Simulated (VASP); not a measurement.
# Si3N4 (P-1) in VASP: further runs

Runs on Si3N4. Level: PBE. Tasks: single point.

Everything below comes from runs of VASP 6.6.1. Logs are shortened: lines on timing, memory, paths and dates and some standing lists are left out, and cuts for length are marked.

## 1. The cell of the first run

The typed cell holds 14 atoms: a = 7.663 Å, b = 7.663 Å, c = 2.926 Å, α = 90.00°, β = 90.00°, γ = 120.00°.

## 2. Single point, PBE

The input, INCAR:

```
ALGO = Normal
EDIFF = 1E-6
ENCUT = 600
GGA = PE
GGA_COMPAT = False
ISIF = 2
ISMEAR = -1
LASPH = True
LCHARG = False
LREAL = False
LWAVE = False
NBANDS = 45
NELM = 120
PREC = Accurate
SIGMA = 0.01
```

The input, KPOINTS:

```
k-points
0
Gamma
  1 1 2
```

The input, POSCAR:

```
Si3N4
1.0
    7.6633883341      0.0000000029      0.0000000000
   -3.8316941696      6.6366889750      0.0000000000
    0.0000000000      0.0000000000      2.9261390000
Si N
6 8
Direct
    0.2322653823      0.8259746528      0.7494946880
    0.4058923794      0.2317096944      0.2527049467
    0.8253894001      0.5932134239      0.2522027582
    0.1746105999      0.4067865761      0.7477972418
    0.5941076206      0.7682903056      0.7472950533
    0.7677346177      0.1740253472      0.2505053120
    0.3339298775      0.6672247687      0.7428899807
    0.6660701225      0.3327752313      0.2571100193
    0.9695678155      0.6690730697      0.7523557260
    0.2994900953      0.9703015574      0.2502739288
    0.6703706277      0.7000641563      0.2476635027
    0.3296293723      0.2999358437      0.7523364973
    0.0304321845      0.3309269303      0.2476442740
    0.7005099047      0.0296984426      0.7497260712
```

Potentials or basis: VASP PAW PBE potentials, release 64 (Si, N).

Launch:

```bash
$ cat potpaw_PBE.64/Si/POTCAR potpaw_PBE.64/N/POTCAR > POTCAR
$ mpirun -np 1 vasp_std > vasp.out
```

OUTCAR:

```text
EDIFF = 1E-6
   ENCUT = 600
   GGA = PE
   ISIF = 2
   ISMEAR = -1
   LASPH = True
   LREAL = False
   NELM = 120
   PREC = Accurate

 ion  position               nearest neighbor table
   1  0.232  0.826  0.749-   7 1.74  10 1.75  10 1.75   9 1.75   4 3.02   5 3.02   2 3.07   3 3.08
                             2 3.08   3 3.08
   2  0.406  0.232  0.253-   8 1.74  10 1.74  12 1.75  12 1.75   3 3.02   6 3.02   1 3.07   4 3.07
                             1 3.08   4 3.08
   3  0.825  0.593  0.252-   8 1.74  11 1.75   9 1.75   9 1.75   6 3.02   2 3.02   5 3.07   1 3.08
                             5 3.08   1 3.08
   4  0.175  0.407  0.748-   7 1.74  12 1.75  13 1.75  13 1.75   1 3.02   5 3.02   2 3.07   6 3.08
                             2 3.08   6 3.08
   5  0.594  0.768  0.747-   7 1.74  14 1.74  11 1.75  11 1.75   4 3.02   1 3.02   6 3.07   3 3.07
                             6 3.08   3 3.08
   6  0.768  0.174  0.251-   8 1.74  14 1.75  14 1.75  13 1.75   3 3.02   2 3.02   5 3.07   4 3.08
                             5 3.08   4 3.08
   7  0.334  0.667  0.743-   5 1.74   1 1.74   4 1.74
   8  0.666  0.333  0.257-   2 1.74   6 1.74   3 1.74
   9  0.970  0.669  0.752-   3 1.75   3 1.75   1 1.75
  10  0.299  0.970  0.250-   2 1.74   1 1.75   1 1.75
  11  0.670  0.700  0.248-   3 1.75   5 1.75   5 1.75
  12  0.330  0.300  0.752-   4 1.75   2 1.75   2 1.75
  13  0.030  0.331  0.248-   4 1.75   4 1.75   6 1.75
  14  0.701  0.030  0.750-   5 1.74   6 1.75   6 1.75

  LATTYP: Found a hexagonal cell.
 ALAT       =     7.6633883341
 C/A-ratio  =     0.3818335797

  Lattice vectors:

 A1 = (   7.6633883341,   0.0000000029,   0.0000000000)
 A2 = (  -3.8316941696,   6.6366889750,   0.0000000000)
 A3 = (   0.0000000000,   0.0000000000,   2.9261390000)

Analysis of symmetry for initial positions (statically):
=====================================================================
 Subroutine PRICEL returns:
 Original cell was already a primitive cell.

 Routine SETGRP: Setting up the symmetry group for a
 hexagonal supercell.

 Subroutine GETGRP returns: Found  2 space group operations
 (whereof  2 operations were pure point group operations)
 out of a pool of 24 trial point group operations.

The static configuration has the point symmetry S_2 .

Analysis of symmetry for dynamics (positions and initial velocities):
=====================================================================
 Subroutine PRICEL returns:
 Original cell was already a primitive cell.

 Routine SETGRP: Setting up the symmetry group for a
 hexagonal supercell.

 Subroutine GETGRP returns: Found  2 space group operations
 (whereof  2 operations were pure point group operations)
 out of a pool of 24 trial point group operations.

The dynamic configuration has the point symmetry S_2 .

 Subroutine INISYM returns: Found  2 space group operations
 (whereof  2 operations are pure point group operations),
 and found     1 'primitive' translations

----------------------------------------------------------------------------------------

                                     Primitive cell

  volume of cell :     148.8220

  direct lattice vectors                    reciprocal lattice vectors
     7.663388334  0.000000003  0.000000000     0.130490581  0.075338772  0.000000000
    -3.831694170  6.636688975  0.000000000    -0.000000000  0.150677545  0.000000000
     0.000000000  0.000000000  2.926139000     0.000000000  0.000000000  0.341747265

  length of vectors
     7.663388334  7.663388334  2.926139000     0.150677545  0.150677545  0.341747265

  position of ions in fractional coordinates (direct lattice)
     0.232265382  0.825974653  0.749494688
     0.405892379  0.231709694  0.252704947
     0.825389400  0.593213424  0.252202758
     0.174610600  0.406786576  0.747797242
     0.594107621  0.768290306  0.747295053
     0.767734618  0.174025347  0.250505312
     0.333929877  0.667224769  0.742889981
     0.666070123  0.332775231  0.257110019
     0.969567815  0.669073070  0.752355726
     0.299490095  0.970301557  0.250273929
     0.670370628  0.700064156  0.247663503
     0.329629372  0.299935844  0.752336497
     0.030432185  0.330926930  0.247644274
     0.700509905  0.029698443  0.749726071

  ion indices of the primitive-cell ions
   primitive index   ion index
                 1           1
                 2           2
                 3           3
                 4           4
                 5           5
                 6           6
                 7           7
                 8           8
                 9           9
                10          10
                11          11
                12          12
                13          13
                14          14

----------------------------------------------------------------------------------------

 KPOINTS: k-points

Automatic generation of k-mesh.
 Grid dimensions read from file:
 generate k-points for:    1    1    2

 Generating k-lattice:

  Cartesian coordinates                     Fractional coordinates (reciprocal lattice)
     0.130490581  0.075338772  0.000000000     1.000000000  0.000000000  0.000000000
    -0.000000000  0.150677545  0.000000000     0.000000000  1.000000000  0.000000000
     0.000000000  0.000000000  0.170873632     0.000000000  0.000000000  0.500000000

  Length of vectors
     0.150677545  0.150677545  0.170873632

  Shift w.r.t. Gamma in fractional coordinates (k-lattice)
     0.000000000  0.000000000  0.000000000

 Subroutine IBZKPT returns following result:
 ===========================================

 Found      2 irreducible k-points:

 Following reciprocal coordinates:
            Coordinates               Weight
  0.000000  0.000000  0.000000      1.000000
  0.000000  0.000000  0.500000      1.000000
   k-points           NKPTS =      2   k-points in BZ     NKDIM =      2   number of bands    NBANDS=     45
   number of dos      NEDOS =    301   number of ions     NIONS =     14
   total plane-waves  NPLWV =  98304
   dimension x,y,z NGX =    64 NGY =   64 NGZ =   24
   dimension x,y,z NGXF=   128 NGYF=  128 NGZF=   48
   ions per type =               6   8
   NGX,Y,Z   is equivalent  to a cutoff of  13.88, 13.88, 13.64 a.u.
   NGXF,Y,Z  is equivalent  to a cutoff of  27.77, 27.77, 27.27 a.u.
 SYSTEM =  unknown system
   PREC   = accura    normal or accurate (medium, high low for compatibility)
   ISTART =      0    job   : 0-new  1-cont  2-samecut
   ICHARG =      2    charge: 1-file 2-atom 10-const
   ISPIN  =      1    spin polarized calculation?
   LNONCOLLINEAR =      F non collinear calculations
   LSORBIT =      F    spin-orbit coupling
   LASPH  =      T    aspherical Exc in radial PAW
   ENCUT  =  600.0 eV  44.10 Ry    6.64 a.u.  15.31 15.31  5.84*2*pi/ulx,y,z
   NELM   =    120;   NELMIN=  2; NELMDL= -5     # of ELM steps
   EDIFF  = 0.1E-05   stopping-criterion for ELM
   LREAL  =      F    real-space projection
   EDIFFG = 0.1E-04   stopping-criterion for IOM
   NSW    =      0    number of steps for IOM
   IBRION =     -1    ionic relax: 0-MD 1-quasi-New 2-CG
   NFREE  =      0    steps in history (QN), initial steepest desc. (CG)
   ISIF   =      2    stress and relaxation
   ISYM   =      2    0-nonsym 1-usesym 2-fastsym
   POTIM  = 0.5000    time-step for ionic-motion
   TEBEG  =    0.0;   TEEND  =   0.0 temperature during run
   PSTRESS=    0.0 pullay stress
   NELECT =      64.0000    total number of electrons
   NUPDOWN=      -1.0000    fix difference up-down
   EMIN   =  10.00;   EMAX   =-10.00  energy-range for DOS
   EFERMI =   0.00;   METHOD = LEGACY
   ISMEAR =    -1;   SIGMA  =   0.01  broadening in eV -4-tet -1-fermi 0-gaus
   EFERMI_NEDOS =   21; number of points for ismear=-14 and -15
   IALGO  =     38    algorithm
   IMIX   =      4    mixing-type and parameters
     AMIX     =   0.40;   BMIX     =  1.00
     AMIX_MAG =   1.60;   BMIX_MAG =  1.00
  volume/ion in A,a.u.               =      10.63        71.74
  Fermi-wavevector in a.u.,A,eV,Ry     =   1.235698  2.335131 20.775416  1.526950
  Thomas-Fermi vector in A             =   2.370337
   LORBIT       =      0    0 simple, 1 ext, 2 COOP (PROOUT), +10 PAW based schemes
   GGA     = PE    functional components
   LHFCALC =     F    Hartree Fock is set to
   AEXX    =    0.0000 exact exchange contribution
   IVDW    =     0    specifies the selected vdW correction
   LEPSILON=     F    determine dielectric tensor
   LRPA    =     F    only Hartree local field effects (RPA)
 non-spin polarized calculation
  energy-cutoff  :      600.00
  volume of cell :      148.82
 maximum number of plane-waves:      4980
 NGX is ok and might be reduce to    64

 number of electron      63.9999998 magnetization

 Free energy of the ion-electron system (eV)
  ---------------------------------------------------
  ext. energy  EPLUGINS =         0.00000000
  ---------------------------------------------------
  free energy    TOTEN  =      -112.31950019 eV

  energy without entropy =     -112.31950019  energy(sigma->0) =     -112.31950019

 E-fermi :   6.7058     XC(G=0): -10.6812

 val. band max:        6.4587893563   @ k =   0.0000   0.0000   0.0000
 cond. band min:      10.8203747359   @ k =   0.0000   0.0000   0.0000
 fundamental gap:      4.3615853796
 Fermi energy:         6.7057901695

 k-point     1 :       0.0000    0.0000    0.0000
  band No.  band energies     occupation
      1     -11.4532      2.00000
      2     -10.0395      2.00000
      3     -10.0078      2.00000
      4      -9.3843      2.00000
      5      -9.2758      2.00000
      6      -9.2464      2.00000
[... 36 lines left out ...]
     43      15.1467      0.00000
     44      15.9460      0.00000

 k-point     2 :       0.0000    0.0000    0.5000
  band No.  band energies     occupation
      1      -9.0832      2.00000
      2      -9.0640      2.00000
      3      -8.3099      2.00000
      4      -8.3096      2.00000
      5      -8.2823      2.00000
      6      -8.2736      2.00000
[... 36 lines left out ...]
     43      14.6943      0.00000
     44      14.7258      0.00000
 [bands above 44 left out]

------------------------ aborting loop because EDIFF is reached ----------------------------------------

  FORCE on cell =-STRESS in cart. coord.  units (eV):
  Direction    XX          YY          ZZ          XY          YZ          ZX
  --------------------------------------------------------------------------------------
  -------------------------------------------------------------------------------------
  Total       -4.5447546     -4.1305452      8.3079732     -0.1463073     -0.1042294     -0.1067002
  in kB      -48.9275834    -44.4683186     89.4413650     -1.5751040     -1.1221057     -1.1487051
  external PRESSURE =      -1.3181790 kB  Pullay stress =       0.0000000 kB

 VOLUME and BASIS-vectors are now :
 -----------------------------------------------------------------------------
  energy-cutoff  :      600.00
  volume of cell :      148.82
      direct lattice vectors                 reciprocal lattice vectors
     7.663388334  0.000000003  0.000000000     0.130490581  0.075338772  0.000000000
    -3.831694170  6.636688975  0.000000000    -0.000000000  0.150677545  0.000000000
     0.000000000  0.000000000  2.926139000     0.000000000  0.000000000  0.341747265

 POSITION                                       TOTAL-FORCE (eV/Angst)
 -----------------------------------------------------------------------------------
     -1.38494      5.48174      2.19313        -0.168805      0.190607      0.039230
      2.22267      1.53779      0.73945        -0.335034      0.171746     -0.024996
      4.05227      3.93697      0.73798         0.250721      0.207287     -0.009943
     -0.22057      2.69972      2.18816        -0.250721     -0.207287      0.009943
      1.60902      5.09890      2.18669         0.335034     -0.171746      0.024996
      5.21664      1.15495      0.73301         0.168805     -0.190607     -0.039230
      0.00243      4.42816      2.17380        -0.031886     -0.003231      0.102307
      3.82926      2.20853      0.75234         0.031886      0.003231     -0.102307
      4.86649      4.44043      2.20150        -0.375088     -0.104435     -0.047002
     -1.42279      6.43959      0.73234        -0.033823     -0.577849     -0.037917
      2.45488      4.64611      0.72470        -0.430206      0.314217      0.030734
      1.37682      1.99058      2.20144         0.430206     -0.314217     -0.030734
     -1.03480      2.19626      0.72464         0.375088      0.104435      0.047002
      5.25448      0.19710      2.19380         0.033823      0.577849      0.037917
 -----------------------------------------------------------------------------------
    total drift:                                0.000000      0.000000     -0.000000

  FREE ENERGIE OF THE ION-ELECTRON SYSTEM (eV)
  ---------------------------------------------------
  free  energy   TOTEN  =      -112.3195001854 eV

  energy  without entropy=     -112.3195001854  energy(sigma->0) =     -112.31950019
```

It took 28 s on 1 thread of Intel Xeon 8481C, shared host; peak memory 0.29 GiB.

What came out:

| Quantity | Value |
| --- | --- |
| Free energy | -112.3195 eV |
| Pressure | -0.1 GPa |
| Largest force | 0.580 eV/Å |
| Band gap on the k mesh | 4.36 eV |

Forces in eV/Å, atoms in the order of the input:
```
Si  -0.169  0.191  0.039
Si  -0.335  0.172 -0.025
Si   0.251  0.207 -0.010
Si  -0.251 -0.207  0.010
Si   0.335 -0.172  0.025
Si   0.169 -0.191 -0.039
N   -0.032 -0.003  0.102
N    0.032  0.003 -0.102
N   -0.375 -0.104 -0.047
N   -0.034 -0.578 -0.038
N   -0.430  0.314  0.031
N    0.430 -0.314 -0.031
N    0.375  0.104  0.047
N    0.034  0.578  0.038
```

Levels at points of the mesh, in eV from the valence-band top:
| k point | band 28 | band 29 | band 30 | band 31 | band 32 | band 33 | band 34 | band 35 | band 36 | band 37 |
| --- | --- | --- | --- | --- | --- | --- | --- | --- | --- | --- |
| (0.00, 0.00, 0.00) | -1.10 | -1.10 | -0.27 | -0.22 | 0.00 | 4.36 | 4.72 | 4.89 | 4.92 | 5.19 |
| (0.00, 0.00, 0.50) | -1.43 | -1.42 | -1.41 | -1.16 | -1.15 | 4.74 | 4.75 | 4.76 | 4.80 | 7.29 |

Caveat: the k points lie up to 1.07 Å⁻¹ apart. A k mesh can miss the band edges.

## 3. Single point, PBE

The input, INCAR:

```
SYSTEM = Si3N4
PREC = Accurate
ENCUT = 600
EDIFF = 1E-6
ISMEAR = -1
SIGMA = 0.01
LREAL = .False.
LASPH = .True.
NELM = 120
ALGO = Normal
ISIF = 2
LWAVE = .False.
LCHARG = .True.
GGA = PE
LELF = .True.
LVHAR = .True.
NBANDS = 45
GGA_COMPAT = .False.
```

The input, KPOINTS:

```
Automatic mesh
0
Gamma
  2 2 4
  0.5 0.5 0.5
```

POSCAR is that of step 2.

Potentials or basis: VASP PAW PBE potentials, release 64 (Si, N).

Launch:

```bash
$ cat potpaw_PBE.64/Si/POTCAR potpaw_PBE.64/N/POTCAR > POTCAR
$ mpirun -np 1 vasp_std > vasp.out
```

Run time: 7.3 min. Hardware: 1 thread of Intel Xeon 8481C, shared host; peak memory 0.36 GiB.

It converged, with:

```
Free energy            : -114.6073 eV
Pressure               : -0.4 GPa
Largest force          : 0.170 eV/Å
Band gap on the k mesh : 4.93 eV (least direct gap 5.30 eV)
```

Forces on the atoms (eV/Å):
```
Si  -0.122 -0.112  0.041
Si  -0.050  0.060 -0.026
Si   0.006  0.016 -0.010
Si  -0.006 -0.016  0.010
Si   0.050 -0.060  0.026
Si   0.122  0.112 -0.041
N   -0.032 -0.001  0.091
N    0.032  0.001 -0.091
N    0.082  0.095 -0.045
N    0.019 -0.097 -0.036
N   -0.037  0.021  0.029
N    0.037 -0.021 -0.029
N   -0.082 -0.095  0.045
N   -0.019  0.097  0.036
```

Stress tensor (GPa, compression positive):
```
-0.45 -0.18 -0.11
-0.18 -0.01 -0.11
-0.11 -0.11 -0.87
```

Levels at points of the mesh, in eV from the valence-band top:
| k point | band 30 | band 31 | band 32 | band 33 | band 34 | band 35 |
| --- | --- | --- | --- | --- | --- | --- |
| (0.25, 0.25, 0.12) | -0.80 | -0.48 | -0.27 | 5.47 | 5.74 | 5.83 |

Caveat: a shifted mesh leaves out Γ, where band edges can lie.
